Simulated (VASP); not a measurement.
# Hg (P6/mmm) in VASP: single point with LDA

Aim: the single point of Hg with LDA.

Everything below comes from runs of VASP 6.6.1. Logs are shortened: lines on timing, memory, paths and dates and some standing lists are left out, and cuts for length are marked.

## (1) The cell of the first run

The structure is hexagonal, space group P6/mmm (No. 191). Conventional cell: a = 5.467 Å, b = 5.467 Å, c = 3.185 Å, α = 90.00°, β = 90.00°, γ = 120.00°. Hg (site symmetry -6m2) has 11 Hg at 3.16 to 3.54 Å within 4.2 Å. Within 4.2 Å of Hg (site symmetry 6/mmm) lie 14 Hg at 3.19 to 3.54 Å.

## (2) Single point, LDA

INCAR

```
PREC     = Accurate       # precision mode
ENCUT    = 500            # plane-wave cutoff, eV
EDIFF    = 1E-6           # SCF threshold, eV
ISMEAR   = -1             # smearing method
SIGMA    = 0.15           # smearing width, eV
LREAL    = F              # projectors in reciprocal space
LASPH    = T              # aspherical terms in the spheres
NELM     = 120            # most SCF steps
ALGO     = Normal         # electronic algorithm
ISIF     = 2              # what is computed and relaxed
LWAVE    = F              # write WAVECAR
LCHARG   = F              # write CHGCAR
NBANDS   = 25             # bands
GGA_COMPAT= F
```

KPOINTS

```
regular mesh
0
Gamma
  6 6 9
```

POSCAR

```
Hg
1.0
    5.4667000000      0.0000000000      0.0000000000
   -2.7333500000      4.7343000000      0.0000000000
    0.0000000000      0.0000000000      3.1852200000
Hg
3
Direct
    0.3333333333      0.6666666667      0.5000000000
    0.6666666667      0.3333333333      0.5000000000
    0.0000000000      0.0000000000      0.0000000000
```

Potentials or basis: VASP PAW LDA potentials, release 64 (Hg).

The run is started by

```bash
> cat potpaw_LDA.64/Hg/POTCAR > POTCAR
> mpirun -np 1 vasp_std > vasp.out
```

OUTCAR:

```text
PREC = Accurate
   ENCUT = 500
   EDIFF = 1E-6
   ISMEAR = -1
   LREAL = F
   LASPH = T
   NELM = 120
   ISIF = 2

 ion  position               nearest neighbor table
   1  0.333  0.667  0.500-   2 3.16   2 3.16   2 3.16   3 3.54   3 3.54   3 3.54   3 3.54   3 3.54
                             3 3.54
   2  0.667  0.333  0.500-   1 3.16   1 3.16   1 3.16   3 3.54   3 3.54   3 3.54   3 3.54   3 3.54
                             3 3.54
   3  0.000  0.000  0.000-   1 3.54   1 3.54   2 3.54   2 3.54   1 3.54   2 3.54   1 3.54   2 3.54
                             2 3.54   2 3.54   1 3.54   1 3.54

  LATTYP: Found a hexagonal cell.
 ALAT       =     5.4667000000
 C/A-ratio  =     0.5826586423

  Lattice vectors:

 A1 = (   5.4667000000,   0.0000000000,   0.0000000000)
 A2 = (  -2.7333500000,   4.7343000000,   0.0000000000)
 A3 = (   0.0000000000,   0.0000000000,   3.1852200000)

Analysis of symmetry for initial positions (statically):
=====================================================================
 Subroutine PRICEL returns:
 Original cell was already a primitive cell.

 Routine SETGRP: Setting up the symmetry group for a
 hexagonal supercell.

 Subroutine GETGRP returns: Found 24 space group operations
 (whereof 24 operations were pure point group operations)
 out of a pool of 24 trial point group operations.

The static configuration has the point symmetry D_6h.

Analysis of symmetry for dynamics (positions and initial velocities):
=====================================================================
 Subroutine PRICEL returns:
 Original cell was already a primitive cell.

 Routine SETGRP: Setting up the symmetry group for a
 hexagonal supercell.

 Subroutine GETGRP returns: Found 24 space group operations
 (whereof 24 operations were pure point group operations)
 out of a pool of 24 trial point group operations.

The dynamic configuration has the point symmetry D_6h.

 Subroutine INISYM returns: Found 24 space group operations
 (whereof 24 operations are pure point group operations),
 and found     1 'primitive' translations

----------------------------------------------------------------------------------------

                                     Primitive cell

  volume of cell :      82.4367

[... 80 lines left out ...]
 SYSTEM =  unknown system
   PREC   = accura    normal or accurate (medium, high low for compatibility)
   ISTART =      0    job   : 0-new  1-cont  2-samecut
   ICHARG =      2    charge: 1-file 2-atom 10-const
   ISPIN  =      1    spin polarized calculation?
   LNONCOLLINEAR =      F non collinear calculations
   LSORBIT =      F    spin-orbit coupling
   LASPH  =      T    aspherical Exc in radial PAW
   ENCUT  =  500.0 eV  36.75 Ry    6.06 a.u.   9.97  9.97  5.81*2*pi/ulx,y,z
   NELM   =    120;   NELMIN=  2; NELMDL= -5     # of ELM steps
   EDIFF  = 0.1E-05   stopping-criterion for ELM
   LREAL  =      F    real-space projection
   EDIFFG = 0.1E-04   stopping-criterion for IOM
   NSW    =      0    number of steps for IOM
   IBRION =     -1    ionic relax: 0-MD 1-quasi-New 2-CG
   NFREE  =      0    steps in history (QN), initial steepest desc. (CG)
   ISIF   =      2    stress and relaxation
   ISYM   =      2    0-nonsym 1-usesym 2-fastsym
   POTIM  = 0.5000    time-step for ionic-motion
   TEBEG  =    0.0;   TEEND  =   0.0 temperature during run
   PSTRESS=    0.0 pullay stress
   NELECT =      36.0000    total number of electrons
   NUPDOWN=      -1.0000    fix difference up-down
   EMIN   =  10.00;   EMAX   =-10.00  energy-range for DOS
   EFERMI =   0.00;   METHOD = LEGACY
   ISMEAR =    -1;   SIGMA  =   0.15  broadening in eV -4-tet -1-fermi 0-gaus
   EFERMI_NEDOS =   21; number of points for ismear=-14 and -15
   IALGO  =     38    algorithm
   IMIX   =      4    mixing-type and parameters
     AMIX     =   0.40;   BMIX     =  1.00
     AMIX_MAG =   1.60;   BMIX_MAG =  1.00
  volume/ion in A,a.u.               =      27.48       185.44
  Fermi-wavevector in a.u.,A,eV,Ry     =   1.242040  2.347115 20.989203  1.542663
  Thomas-Fermi vector in A             =   2.376412
   LORBIT       =      0    0 simple, 1 ext, 2 COOP (PROOUT), +10 PAW based schemes
   GGA     = CA    functional components
   LHFCALC =     F    Hartree Fock is set to
   AEXX    =    0.0000 exact exchange contribution
   IVDW    =     0    specifies the selected vdW correction
   LEPSILON=     F    determine dielectric tensor
   LRPA    =     F    only Hartree local field effects (RPA)
 non-spin polarized calculation
  energy-cutoff  :      500.00
  volume of cell :       82.44
 maximum number of plane-waves:      2112
 NGX is ok and might be reduce to    40

 number of electron      36.0000005 magnetization

 Free energy of the ion-electron system (eV)
  ---------------------------------------------------
  ext. energy  EPLUGINS =         0.00000000
  ---------------------------------------------------
  free energy    TOTEN  =        -2.61885431 eV

  energy without entropy =       -2.58160063  energy(sigma->0) =       -2.60022747

 E-fermi :   1.2336     XC(G=0): -10.3883

 val. band max:        1.0980860081   @ k =   0.3333   0.0000   0.1111
 cond. band min:       1.2442164545   @ k =   0.1667   0.1667   0.4444
 fundamental gap:      0.1461304464
 Fermi energy:         1.2336476288

 k-point     1 :       0.0000    0.0000    0.0000
  band No.  band energies     occupation
      1      -6.5958      2.00000
      2      -5.9829      2.00000
      3      -5.5998      2.00000
      4      -5.4033      2.00000
      5      -5.2147      2.00000
      6      -5.2147      2.00000
[... 661 lines left out ...]
     24       7.6530      0.00000
     25      10.0239      0.00000

 [... further k-points ...]
[... 5 lines left out ...]
  --------------------------------------------------------------------------------------
  -------------------------------------------------------------------------------------
  Total       -2.2693242     -2.2693231     -2.5014951     -0.0000000     -0.0000000      0.0000000
  in kB      -44.1048827    -44.1048627    -48.6171820     -0.0000000     -0.0000000      0.0000000
  external PRESSURE =     -45.6089758 kB  Pullay stress =       0.0000000 kB

 VOLUME and BASIS-vectors are now :
 -----------------------------------------------------------------------------
  energy-cutoff  :      500.00
  volume of cell :       82.44
      direct lattice vectors                 reciprocal lattice vectors
     5.466700000  0.000000000  0.000000000     0.182925714  0.105612234  0.000000000
    -2.733350000  4.734300000  0.000000000     0.000000000  0.211224468  0.000000000
     0.000000000  0.000000000  3.185220000     0.000000000  0.000000000  0.313950057

 POSITION                                       TOTAL-FORCE (eV/Angst)
 -----------------------------------------------------------------------------------
     -0.00000      3.15620      1.59261        -0.000000      0.000000      0.000000
      2.73335      1.57810      1.59261         0.000000     -0.000000      0.000000
      0.00000      0.00000      0.00000        -0.000000      0.000000      0.000000
 -----------------------------------------------------------------------------------
    total drift:                                0.000000     -0.000000      0.000000

  FREE ENERGIE OF THE ION-ELECTRON SYSTEM (eV)
  ---------------------------------------------------
  free  energy   TOTEN  =        -2.6188543118 eV

  energy  without entropy=       -2.5816006255  energy(sigma->0) =       -2.60022747
```

OSZICAR:

```text
N       E                     dE             d eps       ncg     rms          rms(c)
DAV:   1     0.275520970335E+03    0.27552E+03   -0.17852E+04  1766   0.133E+03
DAV:   2     0.501858892188E+01   -0.27050E+03   -0.25547E+03  1773   0.350E+02
DAV:   3    -0.271125656913E+01   -0.77298E+01   -0.76941E+01  2069   0.648E+01
DAV:   4    -0.273018947860E+01   -0.18933E-01   -0.18923E-01  1900   0.295E+00
DAV:   5    -0.273022338008E+01   -0.33901E-04   -0.33901E-04  2052   0.126E-01    0.407E+00
DAV:   6    -0.262983295633E+01    0.10039E+00   -0.25001E-01  1886   0.464E+00    0.329E+00
DAV:   7    -0.262023723737E+01    0.95957E-02   -0.31953E-02  1939   0.126E+00    0.164E+00
DAV:   8    -0.261886283290E+01    0.13744E-02   -0.32823E-03  1827   0.624E-01    0.918E-02
DAV:   9    -0.261884964359E+01    0.13189E-04   -0.12986E-04  2055   0.102E-01    0.292E-02
DAV:  10    -0.261885433790E+01   -0.46943E-05   -0.93494E-06  1842   0.321E-02    0.320E-03
DAV:  11    -0.261885431178E+01    0.26119E-07   -0.88712E-07   950   0.938E-03
   1 F= -.26188543E+01 E0= -.26002275E+01  d E =-.372537E-01
```

It took 40 s on 1 thread of Intel Xeon (Emerald Rapids), shared host; peak memory 0.19 GiB.

What came out:

```yaml
Free_energy: -2.6189 eV
Pressure: -4.6 GPa
Band_gap_on_the_k_mesh: zero (bands 18 and 19 overlap by 2.55 eV)
```

Levels at points of the mesh, in eV from the Fermi level:
```
           k point  band 14  band 15  band 16  band 17  band 18  band 19  band 20  band 21  band 22  band 23
(0.00, 0.00, 0.00)    -5.92    -5.50    -5.50    -1.30    -0.96     1.91     1.91     1.98     1.98     8.41
(0.50, 0.00, 0.00)    -5.58    -5.49    -5.24    -5.08    -1.70    -0.83     5.75     5.75     7.77     7.78
```

Caveat: the cell stands under tension; spin-orbit coupling is left out, which moves the levels of the heavy elements.

The gap in the log of VASP goes by the Fermi energy; the results here count the filled bands.